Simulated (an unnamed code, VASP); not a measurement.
## Sr: VASP beside the unnamed code

The input INCAR:

```
SYSTEM = Sr
ALGO = Fast ; EDIFF = 1E-7
ENCUT = 520 ; GGA = PS
ISIF = 2 ; ISMEAR = 0
LASPH = .TRUE. ; LCHARG = .FALSE.
LREAL = .FALSE. ; LWAVE = .FALSE.
NBANDS = 17 ; NELM = 60
PREC = Accurate ; SIGMA = 0.15
```

Contents of KPOINTS:

```
k-points
0
G
  12 12 8
  0 0 0
```

POSCAR

```
Sr
1.0
    4.7538781553      0.0000000000      0.0000000000
   -2.3769390777      3.3178126767      0.0000000000
    0.0000000000      0.0000000000      6.5572994169
Sr
2
Direct
    0.3333333333      0.6666666667      0.2500000000
    0.6666666667      0.3333333333      0.7500000000
```

Input for the unnamed code:

```yaml
crystal:
  lattice:
    - [4.7538781553, 0.0, 0.0]
    - [-2.3769390777, 3.3178126767, 0.0]
    - [0.0, 0.0, 6.5572994169]
  atoms:
    - { symbol: Sr, position: [0.3333333333, 0.6666666667, 0.25] }
    - { symbol: Sr, position: [0.6666666667, 0.3333333333, 0.75] }
basis:
  ecutwfc: 420
kpoints:
  mp_grid: { grid: [12, 12, 8] }
hamiltonian:
  xc: pbesol
  pseudopotentials: { kind: paw }
scf:
  occupations: { method: gaussian, width: 0.15 }
output:
  forces: true
  stress: true
  eigenvalues: true
```

Change from the starting cell: strain +e along x and -e along y +0.1100, strain +e along z and -e/2 along x and y -0.0467.

Alike in both runs: task single point; functional PBEsol; k mesh 12 × 12 × 8; occupations gaussian, width 0.15 eV; no spin polarisation.

|  | VASP | unnamed code |
| --- | --- | --- |
| version | VASP 6.6.1 | unnamed code |
| potentials or method | VASP PAW PBE potentials, release 64 (Sr_sv) | scalar-relativistic, plane waves, PAW |
| plane-wave cutoff (eV) | 520 | 420 |
| valence electrons in the cell | 20 | 20 |

|  | VASP | unnamed code | unnamed code less VASP |
| --- | --- | --- | --- |
| gap on the k mesh at the Fermi level (eV) | none | none | - |
| pressure (GPa) | 0.2 | 0.2 | -0.01 |
| traceless stress, the component that is largest in VASP (GPa) | -1.51 | -1.51 | +0.003 |
| rms of the force components (eV/Å) | 0.152 | 0.151 | -0.0005 |

VASP's potentials were made for PBE, not for PBEsol. Atom by atom the forces differ by 0.000 eV/Å (rms over components). A gap of «none» marks a metal or a gap that the smearing closes.

Time and hardware:

- unnamed code: 29 s of wall time on 1 thread of an Arm Neoverse N1, started by `dft run input.yaml --threads 1 --pin off --max-ram 2048MiB --backend cpu --events-out ev --progress --plain --runs-dir out`.

Each time is that of a single run on a host shared with other jobs, which can slow it. A time includes anything else that the run computed. The unnamed code was a development build.
